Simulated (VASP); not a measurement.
# HgTe (F-43m) in VASP: single point with PBEsol

Aim: the single point of HgTe with PBEsol.

Program: VASP 6.6.1. These are calculated values, not measurements. Logs are shortened: lines on timing, memory, paths and dates and some standing lists are left out, and cuts for length are marked.

## Step 1: The cell of the first run

Symmetry: F-43m, No. 216, cubic system. Conventional cell: a = 6.509 Å, b = 6.509 Å, c = 6.509 Å, α = 90.00°, β = 90.00°, γ = 90.00°. Within 3.7 Å of Hg (site symmetry -43m) lie 4 Te at 2.82 Å. Te (site symmetry -43m) has 4 Hg at 2.82 Å within 3.7 Å.

## Step 2: Single point, PBEsol

INCAR reads:

```
SYSTEM = HgTe
ALGO = Normal ; EDIFF = 1E-6
ENCUT = 500 ; GGA = PS
GGA_COMPAT = .False. ; ISIF = 2
ISMEAR = 0 ; LASPH = .True.
LCHARG = .True. ; LELF = .True.
LREAL = .False. ; LVHAR = .True.
LWAVE = .False. ; NBANDS = 16
NELM = 120 ; PREC = Accurate
SIGMA = 0.1
```

KPOINTS reads:

```
k-points
0
Gamma
  12 12 12
  0 0 0
```

POSCAR reads:

```
HgTe
1.0
    0.0000000000      3.2546704997      3.2546704997
    3.2546704997      0.0000000000      3.2546704997
    3.2546704997      3.2546704997      0.0000000000
Hg Te
1 1
Direct
    0.0000000000      0.0000000000      0.0000000000
    0.7500000000      0.7500000000      0.7500000000
```

Potentials or basis: VASP PAW PBE potentials, release 64 (Hg, Te).

Launch:

```
cat potpaw_PBE.64/Hg/POTCAR potpaw_PBE.64/Te/POTCAR > POTCAR
mpirun -np 1 vasp_std > vasp.out
```

OUTCAR:

```text
SYSTEM = HgTe
   EDIFF = 1E-6
   ENCUT = 500
   GGA = PS
   ISIF = 2
   ISMEAR = 0
   LASPH = .True.
   LREAL = .False.
   NELM = 120
   PREC = Accurate

 ion  position               nearest neighbor table
   1  0.000  0.000  0.000-   2 2.82   2 2.82   2 2.82   2 2.82
   2  0.750  0.750  0.750-   1 2.82   1 2.82   1 2.82   1 2.82

  LATTYP: Found a face centered cubic cell.
 ALAT       =     6.5093409994

  Lattice vectors:

 A1 = (   0.0000000000,   3.2546704997,   3.2546704997)
 A2 = (   3.2546704997,   0.0000000000,   3.2546704997)
 A3 = (   3.2546704997,   3.2546704997,   0.0000000000)

Analysis of symmetry for initial positions (statically):
=====================================================================
 Subroutine PRICEL returns:
 Original cell was already a primitive cell.

 Routine SETGRP: Setting up the symmetry group for a
 face centered cubic supercell.

 Subroutine GETGRP returns: Found 24 space group operations
 (whereof 24 operations were pure point group operations)
 out of a pool of 48 trial point group operations.

The static configuration has the point symmetry T_d .

Analysis of symmetry for dynamics (positions and initial velocities):
=====================================================================
 Subroutine PRICEL returns:
 Original cell was already a primitive cell.

 Routine SETGRP: Setting up the symmetry group for a
 face centered cubic supercell.

 Subroutine GETGRP returns: Found 24 space group operations
 (whereof 24 operations were pure point group operations)
 out of a pool of 48 trial point group operations.

The dynamic configuration has the point symmetry T_d .

 Subroutine INISYM returns: Found 24 space group operations
 (whereof 24 operations are pure point group operations),
 and found     1 'primitive' translations

----------------------------------------------------------------------------------------

                                     Primitive cell

  volume of cell :      68.9527

  direct lattice vectors                    reciprocal lattice vectors
     0.000000000  3.254670500  3.254670500    -0.153625382  0.153625382  0.153625382
     3.254670500  0.000000000  3.254670500     0.153625382 -0.153625382  0.153625382
     3.254670500  3.254670500  0.000000000     0.153625382  0.153625382 -0.153625382

  length of vectors
     4.602799162  4.602799162  4.602799162     0.266086968  0.266086968  0.266086968

  position of ions in fractional coordinates (direct lattice)
     0.000000000  0.000000000  0.000000000
     0.750000000  0.750000000  0.750000000

  ion indices of the primitive-cell ions
   primitive index   ion index
                 1           1
                 2           2

----------------------------------------------------------------------------------------

 KPOINTS: k-points

Automatic generation of k-mesh.
 Grid dimensions read from file:
 generate k-points for:   12   12   12

 Generating k-lattice:

  Cartesian coordinates                     Fractional coordinates (reciprocal lattice)
    -0.012802115  0.012802115  0.012802115     0.083333333  0.000000000  0.000000000
     0.012802115 -0.012802115  0.012802115     0.000000000  0.083333333  0.000000000
     0.012802115  0.012802115 -0.012802115     0.000000000  0.000000000  0.083333333

  Length of vectors
     0.022173914  0.022173914  0.022173914

  Shift w.r.t. Gamma in fractional coordinates (k-lattice)
     0.000000000  0.000000000  0.000000000

 Subroutine IBZKPT returns following result:
 ===========================================

 Found     72 irreducible k-points:

 Following reciprocal coordinates:
            Coordinates               Weight
  0.000000  0.000000  0.000000      1.000000
  0.083333  0.000000  0.000000      8.000000
  0.166667  0.000000  0.000000      8.000000
  0.250000  0.000000  0.000000      8.000000
  0.333333  0.000000  0.000000      8.000000
  0.416667  0.000000  0.000000      8.000000
[... 16 lines left out ...]
  0.500000  0.166667  0.000000     24.000000
 -0.416667  0.166667  0.000000     24.000000
 [... further k-points ...]
   k-points           NKPTS =     72   k-points in BZ     NKDIM =     72   number of bands    NBANDS=     16
   number of dos      NEDOS =    301   number of ions     NIONS =      2
   total plane-waves  NPLWV =  46656
   dimension x,y,z NGX =    36 NGY =   36 NGZ =   36
   dimension x,y,z NGXF=    72 NGYF=   72 NGZF=   72
   ions per type =               1   1
   NGX,Y,Z   is equivalent  to a cutoff of  13.00, 13.00, 13.00 a.u.
   NGXF,Y,Z  is equivalent  to a cutoff of  26.01, 26.01, 26.01 a.u.
 SYSTEM =  HgTe
   PREC   = accura    normal or accurate (medium, high low for compatibility)
   ISTART =      0    job   : 0-new  1-cont  2-samecut
   ICHARG =      2    charge: 1-file 2-atom 10-const
   ISPIN  =      1    spin polarized calculation?
   LNONCOLLINEAR =      F non collinear calculations
   LSORBIT =      F    spin-orbit coupling
   LASPH  =      T    aspherical Exc in radial PAW
   ENCUT  =  500.0 eV  36.75 Ry    6.06 a.u.   8.39  8.39  8.39*2*pi/ulx,y,z
   NELM   =    120;   NELMIN=  2; NELMDL= -5     # of ELM steps
   EDIFF  = 0.1E-05   stopping-criterion for ELM
   LREAL  =      F    real-space projection
   EDIFFG = 0.1E-04   stopping-criterion for IOM
   NSW    =      0    number of steps for IOM
   IBRION =     -1    ionic relax: 0-MD 1-quasi-New 2-CG
   NFREE  =      0    steps in history (QN), initial steepest desc. (CG)
   ISIF   =      2    stress and relaxation
   ISYM   =      2    0-nonsym 1-usesym 2-fastsym
   POTIM  = 0.5000    time-step for ionic-motion
   TEBEG  =    0.0;   TEEND  =   0.0 temperature during run
   PSTRESS=    0.0 pullay stress
   NELECT =      18.0000    total number of electrons
   NUPDOWN=      -1.0000    fix difference up-down
   EMIN   =  10.00;   EMAX   =-10.00  energy-range for DOS
   EFERMI =   0.00;   METHOD = LEGACY
   ISMEAR =     0;   SIGMA  =   0.10  broadening in eV -4-tet -1-fermi 0-gaus
   EFERMI_NEDOS =   21; number of points for ismear=-14 and -15
   IALGO  =     38    algorithm
   IMIX   =      4    mixing-type and parameters
     AMIX     =   0.40;   BMIX     =  1.00
     AMIX_MAG =   1.60;   BMIX_MAG =  1.00
  volume/ion in A,a.u.               =      34.48       232.66
  Fermi-wavevector in a.u.,A,eV,Ry     =   1.046282  1.977186 14.894372  1.094705
  Thomas-Fermi vector in A             =   2.181113
   LORBIT       =      0    0 simple, 1 ext, 2 COOP (PROOUT), +10 PAW based schemes
   GGA     = PS    functional components
   LHFCALC =     F    Hartree Fock is set to
   AEXX    =    0.0000 exact exchange contribution
   IVDW    =     0    specifies the selected vdW correction
   LEPSILON=     F    determine dielectric tensor
   LRPA    =     F    only Hartree local field effects (RPA)
 non-spin polarized calculation
 Gauss-broadening in eV      SIGMA  =   0.10
  energy-cutoff  :      500.00
  volume of cell :       68.95
 maximum number of plane-waves:      1807
 NGX is ok and might be reduce to    36

 number of electron      18.0000002 magnetization

 Free energy of the ion-electron system (eV)
  ---------------------------------------------------
  ext. energy  EPLUGINS =         0.00000000
  ---------------------------------------------------
  free energy    TOTEN  =        -4.37734456 eV

  energy without entropy =       -4.37718832  energy(sigma->0) =       -4.37726644

 E-fermi :   2.7961     XC(G=0):  -8.8421

 val. band max:        2.7322134853   @ k =   0.0000   0.0000   0.0000
 cond. band min:       3.1222570608   @ k =   0.0833   0.0000   0.0000
 fundamental gap:      0.3900435755
 Fermi energy:         2.7960963159

 k-point     1 :       0.0000    0.0000    0.0000
  band No.  band energies     occupation
      1      -9.1424      2.00000
      2      -4.4915      2.00000
      3      -4.4915      2.00000
      4      -4.4915      2.00000
      5      -3.9808      2.00000
      6      -3.9808      2.00000
[... 8 lines left out ...]
     15      12.2396      0.00000
     16      12.2396      0.00000

 k-point     2 :       0.0833    0.0000    0.0000
  band No.  band energies     occupation
      1      -9.1086      2.00000
      2      -4.4819      2.00000
      3      -4.4819      2.00000
      4      -4.4801      2.00000
      5      -3.9818      2.00000
      6      -3.9818      2.00000
[... 8 lines left out ...]
     15      11.6671      0.00000
     16      11.6671      0.00000

 k-point     3 :       0.1667    0.0000    0.0000
  band No.  band energies     occupation
      1      -9.0140      2.00000
      2      -4.4567      2.00000
      3      -4.4567      2.00000
      4      -4.4371      2.00000
      5      -3.9835      2.00000
      6      -3.9835      2.00000
[... 8 lines left out ...]
     15      11.2378      0.00000
     16      11.2378      0.00000

 k-point     4 :       0.2500    0.0000    0.0000
  band No.  band energies     occupation
      1      -8.8795      2.00000
      2      -4.4247      2.00000
      3      -4.4247      2.00000
      4      -4.3392      2.00000
      5      -3.9819      2.00000
      6      -3.9819      2.00000
[... 8 lines left out ...]
     15      11.1786      0.00000
     16      11.1786      0.00000
[... 324 lines left out ...]
 k-point    22 :       0.4167    0.1667    0.0000
  band No.  band energies     occupation
      1      -8.6217      2.00000
      2      -4.3731      2.00000
      3      -4.3286      2.00000
      4      -4.1248      2.00000
      5      -3.9511      2.00000
      6      -3.9138      2.00000
[... 8 lines left out ...]
     15      12.0393      0.00000
     16      12.8022      0.00000

 k-point    23 :       0.5000    0.1667    0.0000
  band No.  band energies     occupation
      1      -8.5448      2.00000
      2      -4.3569      2.00000
      3      -4.3211      2.00000
      4      -4.0317      2.00000
      5      -3.9560      2.00000
      6      -3.7236      2.00000
[... 8 lines left out ...]
     15      12.2524      0.00000
     16      12.8301      0.00000

 k-point    24 :      -0.4167    0.1667    0.0000
  band No.  band energies     occupation
      1      -8.5348      2.00000
      2      -4.3508      2.00000
      3      -4.3281      2.00000
      4      -3.9973      2.00000
      5      -3.9703      2.00000
      6      -3.6751      2.00000
[... 8 lines left out ...]
     15      12.0039      0.00000
     16      12.1883      0.00000

 [... further k-points ...]

------------------------ aborting loop because EDIFF is reached ----------------------------------------

  FORCE on cell =-STRESS in cart. coord.  units (eV):
  Direction    XX          YY          ZZ          XY          YZ          ZX
  --------------------------------------------------------------------------------------
  -------------------------------------------------------------------------------------
  Total        0.0486181      0.0486181      0.0486181      0.0000000      0.0000000      0.0000000
  in kB        1.1296854      1.1296854      1.1296854      0.0000000      0.0000000      0.0000000
  external PRESSURE =       1.1296854 kB  Pullay stress =       0.0000000 kB

 VOLUME and BASIS-vectors are now :
 -----------------------------------------------------------------------------
  energy-cutoff  :      500.00
  volume of cell :       68.95
      direct lattice vectors                 reciprocal lattice vectors
     0.000000000  3.254670500  3.254670500    -0.153625382  0.153625382  0.153625382
     3.254670500  0.000000000  3.254670500     0.153625382 -0.153625382  0.153625382
     3.254670500  3.254670500  0.000000000     0.153625382  0.153625382 -0.153625382

 POSITION                                       TOTAL-FORCE (eV/Angst)
 -----------------------------------------------------------------------------------
      0.00000      0.00000      0.00000         0.000000      0.000000      0.000000
      4.88201      4.88201      4.88201        -0.000000     -0.000000     -0.000000
 -----------------------------------------------------------------------------------
    total drift:                                0.000000      0.000000      0.000000

  FREE ENERGIE OF THE ION-ELECTRON SYSTEM (eV)
  ---------------------------------------------------
  free  energy   TOTEN  =        -4.3773445570 eV

  energy  without entropy=       -4.3771883227  energy(sigma->0) =       -4.37726644
```

Run time: 65 s. Hardware: 1 thread of Intel Xeon (Emerald Rapids), shared host; peak memory 0.25 GiB.

What came out:

* Free energy: -4.3773 eV
* Pressure: 0.1 GPa
* Band gap on the k mesh: zero (filled and empty bands touch)

Levels at points of the mesh, in eV from the Fermi level:
```tsv
k point	band 7	band 8	band 9	band 10	band 11	band 12
(0.00, 0.00, 0.00)	-0.92	-0.06	-0.06	-0.06	4.15	4.15
(0.50, 0.00, 0.00)	-5.46	-1.02	-1.02	0.57	4.94	4.94
(0.50, 0.50, 0.00)	-5.42	-2.27	-2.27	1.79	2.37	7.96
```

Caveat: semilocal functionals underestimate gaps, and a narrow one can read as zero; the PAW data sets were made with another functional, which shifts forces and pressure a little; spin-orbit coupling is left out, which moves the levels of the heavy elements.

The gap in the log of VASP goes by the Fermi energy; the results here count the filled bands.